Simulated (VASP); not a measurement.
Crystal: As.

```
As
1.0
     1.88080    1.08588    3.51406
    -1.88080    1.08588    3.51406
     0.00000   -2.17176    3.51406
As
2
Direct
  0.22600 0.22600 0.22600
  0.77400 0.77400 0.77400
```

Base run:

| Quantity | Value |
| --- | --- |
| Program | VASP 6.6.1 |
| Functional | r2SCAN-based global hybrid with 25 % exact exchange |
| Potentials or basis | VASP PAW PBE potentials, release 64 (As) |
| Cutoff | 520 eV |
| k mesh | 5 × 5 × 5 |
| Occupations | fermi-dirac, width 0.05 eV |
| Spin | no spin polarisation |

Its results: band gap on the k mesh 0.83 eV (least direct gap 1.20 eV); pressure -0.7 GPa; largest force 0.216 eV/Å.

Task: The run is repeated on the same cell with these changes: functional from r2SCAN-based global hybrid with 25 % exact exchange to r2SCAN-based global hybrid with 35 % exact exchange; share of exact exchange from 0.25 to 0.35. What comes out?

Result: Band gap on the k mesh 1.15 eV (least direct gap 1.52 eV); pressure -1.6 GPa; largest force 0.315 eV/Å.

Caveats: the PAW data sets were made with another functional, which shifts forces and pressure a little.

A k mesh can miss the band edges.

Run times: of two timed runs behind this (inputs of 2 atoms), the shorter needed 8.8 min of wall time and the longer 11 min, on one MPI rank of Intel Xeon 6975P-C (Granite Rapids). Launch command: `mpirun -np 1 vasp_std > vasp.out`. The hosts were shared, so the times are rough.
